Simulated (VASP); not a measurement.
# Ag (P6_3/mmc) in VASP: further runs

The runs below take Ag through single point, relaxation of cell and atoms, with PBEsol.

All numbers are computed with VASP 6.6.1; they aren't measurements. Logs are shortened: lines on timing, memory, paths and dates and some standing lists are left out, and cuts for length are marked.

## Step 1: The cell of the first run

It takes space group P6_3/mmc (No. 194, hexagonal). Conventional cell: a = 2.868 Å, b = 2.868 Å, c = 4.688 Å, α = 90.00°, β = 90.00°, γ = 120.00°. Ag (site symmetry -6m2) has 12 Ag at 2.87 Å within 3.8 Å.

This isn't the form of Ag at room conditions, which is fcc.

## Step 2: Single point, PBEsol

The input, INCAR:

```
ALGO     = Fast           # electronic algorithm
EDIFF    = 1E-6           # SCF threshold, eV
ENCUT    = 520            # plane-wave cutoff, eV
GGA      = PS             # functional
ISIF     = 2              # what is computed and relaxed
ISMEAR   = 0              # smearing method
LASPH    = True           # aspherical terms in the spheres
LCHARG   = True           # write CHGCAR
LELF     = True           # ELF
LREAL    = False          # projectors in reciprocal space
LVHAR    = True         
LWAVE    = False          # write WAVECAR
NBANDS   = 18             # bands
NELM     = 80             # most SCF steps
PREC     = Accurate       # precision mode
SIGMA    = 0.1            # smearing width, eV
```

The input, KPOINTS:

```
k-points
0
Gamma
  18 18 10
```

The input, POSCAR:

```
Ag
1.0
    2.8675367358      0.0000000000      0.0000000000
   -1.4337683679      2.4833596595      0.0000000000
    0.0000000000      0.0000000000      4.6884768037
Ag
2
Direct
    0.3333333333      0.6666666667      0.2500000000
    0.6666666667      0.3333333333      0.7500000000
```

Potentials or basis: VASP PAW PBE potentials, release 64 (Ag).

Command:

```console
> cat potpaw_PBE.64/Ag/POTCAR > POTCAR
> mpirun -np 1 vasp_std > vasp.out
```

OUTCAR:

```text
EDIFF = 1E-6
   ENCUT = 520
   GGA = PS
   ISIF = 2
   ISMEAR = 0
   LASPH = True
   LREAL = False
   NELM = 80
   PREC = Accurate

 ion  position               nearest neighbor table
   1  0.333  0.667  0.250-   2 2.87   2 2.87   2 2.87   2 2.87   2 2.87   2 2.87
   2  0.667  0.333  0.750-   1 2.87   1 2.87   1 2.87   1 2.87   1 2.87   1 2.87

  LATTYP: Found a hexagonal cell.
 ALAT       =     2.8675367358
 C/A-ratio  =     1.6350189154

  Lattice vectors:

 A1 = (   2.8675367358,   0.0000000000,   0.0000000000)
 A2 = (  -1.4337683679,   2.4833596595,   0.0000000000)
 A3 = (   0.0000000000,   0.0000000000,   4.6884768037)

Analysis of symmetry for initial positions (statically):
=====================================================================
 Subroutine PRICEL returns:
 Original cell was already a primitive cell.

 Routine SETGRP: Setting up the symmetry group for a
 hexagonal supercell.

 Subroutine GETGRP returns: Found 24 space group operations
 (whereof 12 operations were pure point group operations)
 out of a pool of 24 trial point group operations.

The static configuration has the point symmetry D_3d.
 The point group associated with its full space group is D_6h.

Analysis of symmetry for dynamics (positions and initial velocities):
=====================================================================
 Subroutine PRICEL returns:
 Original cell was already a primitive cell.

 Routine SETGRP: Setting up the symmetry group for a
 hexagonal supercell.

 Subroutine GETGRP returns: Found 24 space group operations
 (whereof 12 operations were pure point group operations)
 out of a pool of 24 trial point group operations.

The dynamic configuration has the point symmetry D_3d.
 The point group associated with its full space group is D_6h.

 Subroutine INISYM returns: Found 24 space group operations
 (whereof 12 operations are pure point group operations),
 and found     1 'primitive' translations

----------------------------------------------------------------------------------------

                                     Primitive cell

  volume of cell :      33.3872

  direct lattice vectors                    reciprocal lattice vectors
     2.867536736  0.000000000  0.000000000     0.348731365  0.201340147  0.000000000
    -1.433768368  2.483359660  0.000000000     0.000000000  0.402680295  0.000000000
     0.000000000  0.000000000  4.688476804     0.000000000  0.000000000  0.213288887

  length of vectors
     2.867536736  2.867536736  4.688476804     0.402680295  0.402680295  0.213288887

  position of ions in fractional coordinates (direct lattice)
     0.333333333  0.666666667  0.250000000
[... 81 lines left out ...]
   NSW    =      0    number of steps for IOM
   IBRION =     -1    ionic relax: 0-MD 1-quasi-New 2-CG
   NFREE  =      0    steps in history (QN), initial steepest desc. (CG)
   ISIF   =      2    stress and relaxation
   ISYM   =      2    0-nonsym 1-usesym 2-fastsym
   POTIM  = 0.5000    time-step for ionic-motion
   TEBEG  =    0.0;   TEEND  =   0.0 temperature during run
   PSTRESS=    0.0 pullay stress
   NELECT =      22.0000    total number of electrons
   NUPDOWN=      -1.0000    fix difference up-down
   EMIN   =  10.00;   EMAX   =-10.00  energy-range for DOS
   EFERMI =   0.00;   METHOD = LEGACY
   ISMEAR =     0;   SIGMA  =   0.10  broadening in eV -4-tet -1-fermi 0-gaus
   EFERMI_NEDOS =   21; number of points for ismear=-14 and -15
   IALGO  =     68    algorithm
   IMIX   =      4    mixing-type and parameters
     AMIX     =   0.40;   BMIX     =  1.00
     AMIX_MAG =   1.60;   BMIX_MAG =  1.00
  volume/ion in A,a.u.               =      16.69       112.65
  Fermi-wavevector in a.u.,A,eV,Ry     =   1.424587  2.692079 27.612312  2.029448
  Thomas-Fermi vector in A             =   2.545062
   LORBIT       =      0    0 simple, 1 ext, 2 COOP (PROOUT), +10 PAW based schemes
   GGA     = PS    functional components
   LHFCALC =     F    Hartree Fock is set to
   AEXX    =    0.0000 exact exchange contribution
   IVDW    =     0    specifies the selected vdW correction
   LEPSILON=     F    determine dielectric tensor
   LRPA    =     F    only Hartree local field effects (RPA)
 non-spin polarized calculation
 RMM-DIIS sequential band-by-band and
 Gauss-broadening in eV      SIGMA  =   0.10
  energy-cutoff  :      520.00
  volume of cell :       33.39
 maximum number of plane-waves:       917
 NGX is ok and might be reduce to    24
   NGX = 11   NGY = 11   NGZ = 17

 number of electron      21.9999997 magnetization

 Free energy of the ion-electron system (eV)
  ---------------------------------------------------
  ext. energy  EPLUGINS =         0.00000000
  ---------------------------------------------------
  free energy    TOTEN  =        -6.60541692 eV

  energy without entropy =       -6.60084932  energy(sigma->0) =       -6.60313312

 E-fermi :   8.4826     XC(G=0): -12.5375

 val. band max:        8.4763294816   @ k =   0.3889   0.1111   0.3000
 cond. band min:       8.4929285090   @ k =   0.3889   0.0556   0.5000
 fundamental gap:      0.0165990274
 Fermi energy:         8.4825592468

 k-point     1 :       0.0000    0.0000    0.0000
  band No.  band energies     occupation
      1       0.5402      2.00000
      2       1.9990      2.00000
      3       3.6706      2.00000
      4       3.7751      2.00000
      5       3.7751      2.00000
      6       4.0252      2.00000
[... 481 lines left out ...]
      5       4.0048      2.00000
      6       4.2113      2.00000
[... 10 lines left out ...]
     17      19.7099      0.00000
     18      23.7289      0.00000

 [... further k-points ...]

------------------------ aborting loop because EDIFF is reached ----------------------------------------

  FORCE on cell =-STRESS in cart. coord.  units (eV):
  Direction    XX          YY          ZZ          XY          YZ          ZX
  --------------------------------------------------------------------------------------
  -------------------------------------------------------------------------------------
  Total       -0.0601155     -0.0601155     -0.0438014      0.0000000     -0.0000000      0.0000000
  in kB       -2.8848066     -2.8848066     -2.1019316      0.0000000     -0.0000000      0.0000000
  external PRESSURE =      -2.6238483 kB  Pullay stress =       0.0000000 kB

 VOLUME and BASIS-vectors are now :
 -----------------------------------------------------------------------------
  energy-cutoff  :      520.00
  volume of cell :       33.39
      direct lattice vectors                 reciprocal lattice vectors
     2.867536736  0.000000000  0.000000000     0.348731365  0.201340147  0.000000000
    -1.433768368  2.483359660  0.000000000     0.000000000  0.402680295  0.000000000
     0.000000000  0.000000000  4.688476804     0.000000000  0.000000000  0.213288887

 POSITION                                       TOTAL-FORCE (eV/Angst)
 -----------------------------------------------------------------------------------
     -0.00000      1.65557      1.17212        -0.000000      0.000000      0.000000
      1.43377      0.82779      3.51636         0.000000     -0.000000      0.000000
 -----------------------------------------------------------------------------------
    total drift:                               -0.000000      0.000000     -0.000000

  FREE ENERGIE OF THE ION-ELECTRON SYSTEM (eV)
  ---------------------------------------------------
  free  energy   TOTEN  =        -6.6054169166 eV

  energy  without entropy=       -6.6008493202  energy(sigma->0) =       -6.60313312
```

OSZICAR:

```text
N       E                     dE             d eps       ncg     rms          rms(c)
DAV:   1     0.125466695733E+03    0.12547E+03   -0.11776E+04  8008   0.122E+03
DAV:   2    -0.522527229559E+01   -0.13069E+03   -0.12443E+03  8254   0.270E+02
DAV:   3    -0.730898596493E+01   -0.20837E+01   -0.20765E+01  9198   0.385E+01
DAV:   4    -0.731513833996E+01   -0.61524E-02   -0.61517E-02  8856   0.205E+00
DAV:   5    -0.731518550639E+01   -0.47166E-04   -0.47166E-04  8728   0.192E-01    0.830E+00
RMM:   6    -0.663369413985E+01    0.68149E+00   -0.15546E+00  8005   0.102E+01    0.490E+00
RMM:   7    -0.661335334471E+01    0.20341E-01   -0.28659E-02  8350   0.169E+00    0.279E+00
RMM:   8    -0.660545897202E+01    0.78944E-02   -0.27532E-03  8540   0.492E-01    0.279E-01
RMM:   9    -0.660541906097E+01    0.39911E-04   -0.48850E-04  8791   0.180E-01    0.846E-02
RMM:  10    -0.660541704242E+01    0.20186E-05   -0.66792E-05  8895   0.617E-02    0.491E-02
RMM:  11    -0.660541654914E+01    0.49328E-06   -0.14670E-05  8045   0.232E-02    0.196E-02
RMM:  12    -0.660541691657E+01   -0.36743E-06   -0.54851E-06  7826   0.175E-02
   1 F= -.66054169E+01 E0= -.66031331E+01  d E =-.456760E-02
```

Run time: 2.9 min. Hardware: 1 thread of Oxide Virtual Turin-like, shared host; peak memory 0.2 GiB.

Results:

```
Free energy            : -6.6054 eV
Pressure               : -0.3 GPa
Band gap on the k mesh : zero (bands 11 and 12 overlap by 7.52 eV)
```

Levels at points of the mesh, in eV from the Fermi level:
```csv
k point,band 9,band 10,band 11,band 12,band 13,band 14
"(0.00, 0.00, 0.00)",-4.09,-3.03,-3.03,-0.48,3.72,15.73
"(0.50, 0.00, 0.00)",-2.83,-2.74,0.12,1.63,6.98,7.24
"(0.00, 0.00, 0.50)",-3.36,-3.36,-3.36,-3.36,11.30,11.30
"(0.50, 0.00, 0.50)",-2.80,-2.80,0.73,0.73,4.74,4.74
```

Caveat: the PAW data sets were made with another functional, which shifts forces and pressure a little.

## Step 3: Relaxation of cell and atoms, PBEsol

This run uses another cell than the first one, of 16.75 Å³/atom.

The input, INCAR:

```
PREC     = Accurate       # precision mode
ENCUT    = 600            # plane-wave cutoff, eV
EDIFF    = 1E-6           # SCF threshold, eV
ISMEAR   = 0              # smearing method
SIGMA    = 0.1            # smearing width, eV
LREAL    = F              # projectors in reciprocal space
LASPH    = T              # aspherical terms in the spheres
NELM     = 60             # most SCF steps
ALGO     = Fast           # electronic algorithm
ISIF     = 3              # what is computed and relaxed
LWAVE    = F              # write WAVECAR
LCHARG   = F              # write CHGCAR
GGA      = PS             # functional
IBRION   = 2              # ionic algorithm
NSW      = 80             # ionic steps
EDIFFG   = -0.01          # ionic threshold
```

The input, KPOINTS:

```
regular mesh
0
Gamma
  18 18 10
```

The input, POSCAR:

```
Ag
1.0
    2.8744896845      0.0000000000      0.0000000000
   -1.4372448422      2.4893810897      0.0000000000
    0.0000000000      0.0000000000      4.6823587355
Ag
2
Direct
    0.3333333333      0.6666666667      0.2500000000
    0.6666666667      0.3333333333      0.7500000000
```

Potentials or basis: VASP PAW PBE potentials, release 64 (Ag).

Command:

```console
> cat potpaw_PBE.64/Ag/POTCAR > POTCAR
> mpirun -np 1 vasp_std > vasp.out
```

OUTCAR:

```text
PREC = Accurate
   ENCUT = 600
   EDIFF = 1E-6
   ISMEAR = 0
   LREAL = F
   LASPH = T
   NELM = 60
   ISIF = 3
   GGA = PS
   IBRION = 2
   NSW = 80
   EDIFFG = -0.01

 ion  position               nearest neighbor table
   1  0.333  0.667  0.250-   2 2.87   2 2.87   2 2.87   2 2.87   2 2.87   2 2.87
   2  0.667  0.333  0.750-   1 2.87   1 2.87   1 2.87   1 2.87   1 2.87   1 2.87

  LATTYP: Found a hexagonal cell.
 ALAT       =     2.8744896845
 C/A-ratio  =     1.6289356545

  Lattice vectors:

 A1 = (   2.8744896845,   0.0000000000,   0.0000000000)
 A2 = (  -1.4372448422,   2.4893810897,   0.0000000000)
 A3 = (   0.0000000000,   0.0000000000,   4.6823587355)

Analysis of symmetry for initial positions (statically):
=====================================================================
 Subroutine PRICEL returns:
 Original cell was already a primitive cell.

 Routine SETGRP: Setting up the symmetry group for a
 hexagonal supercell.

 Subroutine GETGRP returns: Found 24 space group operations
 (whereof 12 operations were pure point group operations)
 out of a pool of 24 trial point group operations.

The static configuration has the point symmetry D_3d.
 The point group associated with its full space group is D_6h.
[... 308 lines left out ...]

 number of electron      21.9999999 magnetization

 Free energy of the ion-electron system (eV)
  ---------------------------------------------------
  ext. energy  EPLUGINS =         0.00000000
  ---------------------------------------------------
  free energy    TOTEN  =        -6.60573694 eV

  energy without entropy =       -6.60114326  energy(sigma->0) =       -6.60344010

 E-fermi :   8.5076     XC(G=0): -12.5480

 val. band max:        8.5038387778   @ k =   0.3889   0.1111   0.3000
 cond. band min:       8.5166657832   @ k =   0.3889   0.0556   0.5000
 fundamental gap:      0.0128270055
 Fermi energy:         8.5076477440

 k-point     1 :       0.0000    0.0000    0.0000
  band No.  band energies     occupation
      1       0.5519      2.00000
      2       2.0107      2.00000
      3       3.6826      2.00000
      4       3.7925      2.00000
      5       3.7925      2.00000
      6       4.0422      2.00000
      7       4.0422      2.00000
      8       4.4209      2.00000
      9       4.4209      2.00000
     10       5.4762      2.00000
     11       5.4762      2.00000
     12       8.0126      2.00000
     13      12.2235      0.00000
     14      24.2485      0.00000
[... 401 lines left out ...]
      2       2.5184      2.00000
      3       2.6120      2.00000
      4       3.6677      2.00000
      5       4.0208      2.00000
      6       4.2280      2.00000
      7       4.2982      2.00000
      8       5.4627      2.00000
      9       5.6045      2.00000
     10       5.6322      2.00000
     11       8.1919      1.99999
     12      11.4350      0.00000
     13      15.2957      0.00000
     14      15.6342      0.00000
     15      17.6779      0.00000

 [... further k-points ...]

------------------------ aborting loop because EDIFF is reached ----------------------------------------

  FORCE on cell =-STRESS in cart. coord.  units (eV):
  Direction    XX          YY          ZZ          XY          YZ          ZX
  --------------------------------------------------------------------------------------
  -------------------------------------------------------------------------------------
  Total        0.0015163      0.0015163     -0.0018874      0.0000000      0.0000000      0.0000000
  in kB        0.0728923      0.0728923     -0.0907301      0.0000000      0.0000000      0.0000000
  external PRESSURE =       0.0183515 kB  Pullay stress =       0.0000000 kB
[... 17 lines left out ...]
  FREE ENERGIE OF THE ION-ELECTRON SYSTEM (eV)
  ---------------------------------------------------
  free  energy   TOTEN  =        -6.6057369363 eV

  energy  without entropy=       -6.6011432608  energy(sigma->0) =       -6.60344010

 reached required accuracy - stopping structural energy minimisation
```

CONTCAR:

```text
Ag
   1.00000000000000
     2.8647038479867399   -0.0000000000001962   -0.0000000000000000
    -1.4323519239437101    2.4809063066822659    0.0000000000000000
     0.0000000000000000    0.0000000000000000    4.6895525141909742
  Ag
     2
Direct
     0.3333333332999970    0.6666666667000030    0.2500000000000000
     0.6666666667000030    0.3333333332999970    0.7500000000000000

  0.00000000E+00  0.00000000E+00  0.00000000E+00
  0.00000000E+00  0.00000000E+00  0.00000000E+00
```

Run time: 6.9 min. Hardware: 1 thread of Oxide Virtual Turin-like, shared host; peak memory 0.22 GiB.

Results:

- Free energy: -6.6057 eV
- Relaxed volume: 16.66 Å³/atom
- Relaxed cell: a = 2.865 Å, b = 2.865 Å, c = 4.690 Å, α = 90.00°, β = 90.00°, γ = 120.00°
- Space group after relaxing (to 0.1 Å): P6_3/mmc (No. 194)
- Energy gained by relaxing: 0.2 meV/atom
- Ionic steps: 5
- Pressure after relaxing: 0.0 GPa
- Band gap on the k mesh: zero (bands 11 and 12 overlap by 7.53 eV)

The path:
```
step  energy change (eV)  largest force (eV/Å)  pressure (GPa)  volume (Å³)
   1              0.0000                0.0000           -0.71        33.51
   2             -0.0001                0.0000            0.73        33.15
   3             -0.0004                0.0000            0.05        33.32
   4             -0.0005                0.0000            0.02        33.32
   5             -0.0005                0.0000            0.00        33.33
```

Final structure:
```cif
data_structure
_symmetry_space_group_name_H-M 'P 1'
_symmetry_Int_Tables_number 1
_cell_length_a 2.8647
_cell_length_b 2.8647
_cell_length_c 4.6896
_cell_angle_alpha 90.000
_cell_angle_beta 90.000
_cell_angle_gamma 120.000
_cell_volume 33.33
loop_
_atom_site_label
_atom_site_type_symbol
_atom_site_fract_x
_atom_site_fract_y
_atom_site_fract_z
_atom_site_occupancy
Ag1 Ag 0.33333 0.66667 0.25000 1
Ag2 Ag 0.66667 0.33333 0.75000 1
```

Caveat: the PAW data sets were made with another functional, which shifts forces and pressure a little.
